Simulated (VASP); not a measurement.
# Li2Pt (P6/mmm) in VASP: further runs, part 2 of 2

VASP 6.6.1.

## Step 3: Single point, LDA

This run uses another cell than the first one, of 11.29 Å³/atom.

Contents of INCAR:

```
PREC = Accurate
ENCUT = 520
EDIFF = 1E-6
ISMEAR = 0
SIGMA = 0.15
LREAL = False
LASPH = True
NELM = 80
ALGO = Normal
ISIF = 2
LWAVE = False
LCHARG = False
NBANDS = 15
```

Contents of KPOINTS:

```
regular mesh
0
Gamma
  9 9 12
```

Contents of POSCAR:

```
Li2Pt
1.0
    3.8754821545      0.0000000000      0.0000000000
   -1.9377410773      3.3562659977      0.0000000000
    0.0000000000      0.0000000000      2.6046563077
Li Pt
2 1
Direct
    0.3333333333      0.6666666667      0.5000000000
    0.6666666667      0.3333333333      0.5000000000
    0.0000000000      0.0000000000      0.0000000000
```

Potentials or basis: VASP PAW LDA potentials, release 64 (Li_sv, Pt).

The run is started by

```
$ cat potpaw_LDA.64/Li_sv/POTCAR potpaw_LDA.64/Pt/POTCAR > POTCAR
$ mpirun -np 1 vasp_std > vasp.out
```

OUTCAR:

```text
PREC = Accurate
   ENCUT = 520
   EDIFF = 1E-6
   ISMEAR = 0
   LREAL = False
   LASPH = True
   NELM = 80
   ISIF = 2

 ion  position               nearest neighbor table
   1  0.333  0.667  0.500-   2 2.24   2 2.24   2 2.24   3 2.59   3 2.59   3 2.59   3 2.59   3 2.59
                             3 2.59
   2  0.667  0.333  0.500-   1 2.24   1 2.24   1 2.24   3 2.59   3 2.59   3 2.59   3 2.59   3 2.59
                             3 2.59
   3  0.000  0.000  0.000-   1 2.59   2 2.59   1 2.59   2 2.59   2 2.59   2 2.59   1 2.59   1 2.59
                             2 2.59   2 2.59   1 2.59   1 2.59

  LATTYP: Found a hexagonal cell.
 ALAT       =     3.8754821545
 C/A-ratio  =     0.6720857441

  Lattice vectors:

 A1 = (   3.8754821545,   0.0000000000,   0.0000000000)
 A2 = (  -1.9377410773,   3.3562659977,   0.0000000000)
 A3 = (   0.0000000000,   0.0000000000,   2.6046563077)

Analysis of symmetry for initial positions (statically):
=====================================================================
 Subroutine PRICEL returns:
 Original cell was already a primitive cell.

 Routine SETGRP: Setting up the symmetry group for a
 hexagonal supercell.

 Subroutine GETGRP returns: Found 24 space group operations
 (whereof 24 operations were pure point group operations)
 out of a pool of 24 trial point group operations.

The static configuration has the point symmetry D_6h.

Analysis of symmetry for dynamics (positions and initial velocities):
=====================================================================
 Subroutine PRICEL returns:
 Original cell was already a primitive cell.

 Routine SETGRP: Setting up the symmetry group for a
 hexagonal supercell.

 Subroutine GETGRP returns: Found 24 space group operations
 (whereof 24 operations were pure point group operations)
 out of a pool of 24 trial point group operations.

The dynamic configuration has the point symmetry D_6h.

 Subroutine INISYM returns: Found 24 space group operations
 (whereof 24 operations are pure point group operations),
 and found     1 'primitive' translations

----------------------------------------------------------------------------------------

                                     Primitive cell

  volume of cell :      33.8792

  direct lattice vectors                    reciprocal lattice vectors
     3.875482155  0.000000000  0.000000000     0.258032410  0.148975081  0.000000000
    -1.937741077  3.356265998  0.000000000     0.000000000  0.297950163  0.000000000
     0.000000000  0.000000000  2.604656308     0.000000000  0.000000000  0.383927813

  length of vectors
     3.875482155  3.875482155  2.604656308     0.297950163  0.297950163  0.383927813

  position of ions in fractional coordinates (direct lattice)
     0.333333333  0.666666667  0.500000000
     0.666666667  0.333333333  0.500000000
     0.000000000  0.000000000  0.000000000

  ion indices of the primitive-cell ions
   primitive index   ion index
                 1           1
                 2           2
                 3           3

----------------------------------------------------------------------------------------

 KPOINTS: regular mesh

Automatic generation of k-mesh.
 Grid dimensions read from file:
 generate k-points for:    9    9   12

 Generating k-lattice:

  Cartesian coordinates                     Fractional coordinates (reciprocal lattice)
     0.028670268  0.016552787  0.000000000     0.111111111 -0.000000000  0.000000000
     0.000000000  0.033105574  0.000000000     0.000000000  0.111111111  0.000000000
[... 48 lines left out ...]
 SYSTEM =  unknown system
   PREC   = accura    normal or accurate (medium, high low for compatibility)
   ISTART =      0    job   : 0-new  1-cont  2-samecut
   ICHARG =      2    charge: 1-file 2-atom 10-const
   ISPIN  =      1    spin polarized calculation?
   LNONCOLLINEAR =      F non collinear calculations
   LSORBIT =      F    spin-orbit coupling
   LASPH  =      T    aspherical Exc in radial PAW
   ENCUT  =  520.0 eV  38.22 Ry    6.18 a.u.   7.21  7.21  4.84*2*pi/ulx,y,z
   NELM   =     80;   NELMIN=  2; NELMDL= -5     # of ELM steps
   EDIFF  = 0.1E-05   stopping-criterion for ELM
   LREAL  =      F    real-space projection
   EDIFFG = 0.1E-04   stopping-criterion for IOM
   NSW    =      0    number of steps for IOM
   IBRION =     -1    ionic relax: 0-MD 1-quasi-New 2-CG
   NFREE  =      0    steps in history (QN), initial steepest desc. (CG)
   ISIF   =      2    stress and relaxation
   ISYM   =      2    0-nonsym 1-usesym 2-fastsym
   POTIM  = 0.5000    time-step for ionic-motion
   TEBEG  =    0.0;   TEEND  =   0.0 temperature during run
   PSTRESS=    0.0 pullay stress
   NELECT =      16.0000    total number of electrons
   NUPDOWN=      -1.0000    fix difference up-down
   EMIN   =  10.00;   EMAX   =-10.00  energy-range for DOS
   EFERMI =   0.00;   METHOD = LEGACY
   ISMEAR =     0;   SIGMA  =   0.15  broadening in eV -4-tet -1-fermi 0-gaus
   EFERMI_NEDOS =   21; number of points for ismear=-14 and -15
   IALGO  =     38    algorithm
   IMIX   =      4    mixing-type and parameters
     AMIX     =   0.40;   BMIX     =  1.00
     AMIX_MAG =   1.60;   BMIX_MAG =  1.00
  volume/ion in A,a.u.               =      11.29        76.21
  Fermi-wavevector in a.u.,A,eV,Ry     =   1.274884  2.409181 22.113944  1.625329
  Thomas-Fermi vector in A             =   2.407627
   LORBIT       =      0    0 simple, 1 ext, 2 COOP (PROOUT), +10 PAW based schemes
   GGA     = CA    functional components
   LHFCALC =     F    Hartree Fock is set to
   AEXX    =    0.0000 exact exchange contribution
   IVDW    =     0    specifies the selected vdW correction
   LEPSILON=     F    determine dielectric tensor
   LRPA    =     F    only Hartree local field effects (RPA)
 non-spin polarized calculation
 Gauss-broadening in eV      SIGMA  =   0.15
  energy-cutoff  :      520.00
  volume of cell :       33.88
 maximum number of plane-waves:       924
 NGX is ok and might be reduce to    30

 number of electron      15.9999978 magnetization

 Free energy of the ion-electron system (eV)
  ---------------------------------------------------
  ext. energy  EPLUGINS =         0.00000000
  ---------------------------------------------------
  free energy    TOTEN  =       -13.06057569 eV

  energy without entropy =      -13.04587717  energy(sigma->0) =      -13.05322643

 E-fermi :   6.5948     XC(G=0): -11.2833

 val. band max:        6.5665587530   @ k =   0.4444  -0.0000   0.4167
 cond. band min:       6.6033286832   @ k =   0.3333   0.2222   0.4167
 fundamental gap:      0.0367699302
 Fermi energy:         6.5947952978

 k-point     1 :       0.0000    0.0000    0.0000
  band No.  band energies     occupation
      1     -37.8668      2.00000
      2     -37.6283      2.00000
      3      -0.4979      2.00000
      4       1.7468      2.00000
      5       2.8247      2.00000
      6       2.8247      2.00000
      7       5.9113      2.00000
      8       5.9113      2.00000
      9      11.3809      0.00000
     10      11.3809      0.00000
     11      14.3104      0.00000
     12      14.3104      0.00000
     13      17.1768      0.00000
     14      18.0214      0.00000
[... 401 lines left out ...]
      2     -37.7434      2.00000
      3       0.4947      2.00000
      4       3.3506      2.00000
      5       3.3506      2.00000
      6       3.6131      2.00000
      7       5.0936      2.00000
      8       5.0936      2.00000
      9       6.8944      0.00473
     10       6.8944      0.00473
     11      16.5544      0.00000
     12      19.0831      0.00000
     13      19.0831      0.00000
     14      22.5077      0.00000
     15      22.5077      0.00000

 [... further k-points ...]

------------------------ aborting loop because EDIFF is reached ----------------------------------------

  FORCE on cell =-STRESS in cart. coord.  units (eV):
  Direction    XX          YY          ZZ          XY          YZ          ZX
  --------------------------------------------------------------------------------------
  -------------------------------------------------------------------------------------
  Total        2.1369244      2.1369244      2.1898598     -0.0000000      0.0000000      0.0000000
  in kB      101.0571853    101.0571853    103.5605528     -0.0000000      0.0000000      0.0000000
  external PRESSURE =     101.8916411 kB  Pullay stress =       0.0000000 kB

 VOLUME and BASIS-vectors are now :
 -----------------------------------------------------------------------------
  energy-cutoff  :      520.00
  volume of cell :       33.88
      direct lattice vectors                 reciprocal lattice vectors
     3.875482155  0.000000000  0.000000000     0.258032410  0.148975081  0.000000000
    -1.937741077  3.356265998  0.000000000     0.000000000  0.297950163  0.000000000
     0.000000000  0.000000000  2.604656308     0.000000000  0.000000000  0.383927813

 POSITION                                       TOTAL-FORCE (eV/Angst)
 -----------------------------------------------------------------------------------
     -0.00000      2.23751      1.30233         0.000000      0.000000      0.000000
      1.93774      1.11876      1.30233        -0.000000      0.000000      0.000000
      0.00000      0.00000      0.00000        -0.000000      0.000000      0.000000
 -----------------------------------------------------------------------------------
    total drift:                                0.000000      0.000000      0.000000

  FREE ENERGIE OF THE ION-ELECTRON SYSTEM (eV)
  ---------------------------------------------------
  free  energy   TOTEN  =       -13.0605756862 eV

  energy  without entropy=      -13.0458771682  energy(sigma->0) =      -13.05322643
```

Run time: 15 s. Hardware: 1 thread of Intel Xeon 6975P-C (Granite Rapids), shared host; peak memory 0.16 GiB.

What came out:

| Quantity | Value |
| --- | --- |
| Free energy | -13.0606 eV |
| Band gap on the k mesh | zero (bands 8 and 9 overlap by 1.81 eV) |

Levels at points of the mesh, in eV from the Fermi level:
```
           k point  band 6  band 7  band 8  band 9  band 10  band 11
(0.00, 0.00, 0.00)   -3.77   -0.68   -0.68    4.79     4.79     7.72
(0.00, 0.00, 0.50)   -2.45   -2.45    0.66    3.27     6.79     6.79
```

Caveat: the cutoff is under 1.25 times the usual one of these potentials, so pressure, stress and relaxed cells hold a basis-set (Pulay) error; spin-orbit coupling is left out, which moves the levels of the heavy elements.

## Step 4: Single point, LDA

This run uses another cell than the first one, of 11.87 Å³/atom.

Contents of INCAR:

```
PREC = Accurate
ENCUT = 520
EDIFF = 1E-7
ISMEAR = 0
SIGMA = 0.15
LREAL = F
LASPH = T
NELM = 60
ALGO = Normal
ISIF = 2
LWAVE = F
LCHARG = F
NBANDS = 15
```

KPOINTS is that of step 3.

Contents of POSCAR:

```
Li2Pt
1.0
    3.9649072956      0.0000000000      0.0000000000
   -1.9824536478      3.4337104417      0.0000000000
    0.0000000000      0.0000000000      2.6149125440
Li Pt
2 1
Direct
    0.3333333333      0.6666666667      0.5000000000
    0.6666666667      0.3333333333      0.5000000000
    0.0000000000      0.0000000000      0.0000000000
```

The run is started by

```
$ cat potpaw_LDA.64/Li_sv/POTCAR potpaw_LDA.64/Pt/POTCAR > POTCAR
$ mpirun -np 1 vasp_std > vasp.out
```

It took 16 s on 1 thread of Intel Xeon 6975P-C (Granite Rapids), shared host; peak memory 0.16 GiB.

The run converged. Its results:

- Free energy: -13.1434 eV
- Band gap on the k mesh: zero (bands 8 and 9 overlap by 1.81 eV)

Levels at points of the mesh, in eV from the Fermi level:
```csv
k point,band 5,band 6,band 7,band 8,band 9,band 10,band 11,band 12
"(0.00, 0.00, 0.00)",-3.65,-3.65,-0.67,-0.67,4.45,4.45,7.29,7.29
"(0.00, 0.00, 0.50)",-4.06,-2.36,-2.36,0.62,3.17,6.70,6.70,7.82
```

Caveat: the cutoff is under 1.25 times the usual one of these potentials, so pressure, stress and relaxed cells hold a basis-set (Pulay) error; spin-orbit coupling is left out, which moves the levels of the heavy elements.

## Step 5: The runs side by side

```tsv
cell	gap on the mesh (eV)
a = 3.732, b = 3.732, c = 2.593 Å, angles 90.0, 90.0, 120.0°, 3 atoms	none
a = 3.875, b = 3.875, c = 2.605 Å, angles 90.0, 90.0, 120.0°, 3 atoms	none
a = 3.965, b = 3.965, c = 2.615 Å, angles 90.0, 90.0, 120.0°, 3 atoms	none
```

Alike in all rows: task single point; level LDA; potentials or basis VASP PAW LDA potentials, release 64 (Li_sv, Pt); no spin polarisation; k mesh 9 × 9 × 12; cutoff (eV) 520; smearing gaussian 0.15 eV.

Caveats: the cutoff is under 1.25 times the usual one of these potentials, so pressure, stress and relaxed cells hold a basis-set (Pulay) error; spin-orbit coupling is left out, which moves the levels of the heavy elements.

Total energies depend on the potentials used, so only differences within one code and one set of settings carry meaning.

The gap in the log of VASP goes by the Fermi energy; the results here count the filled bands.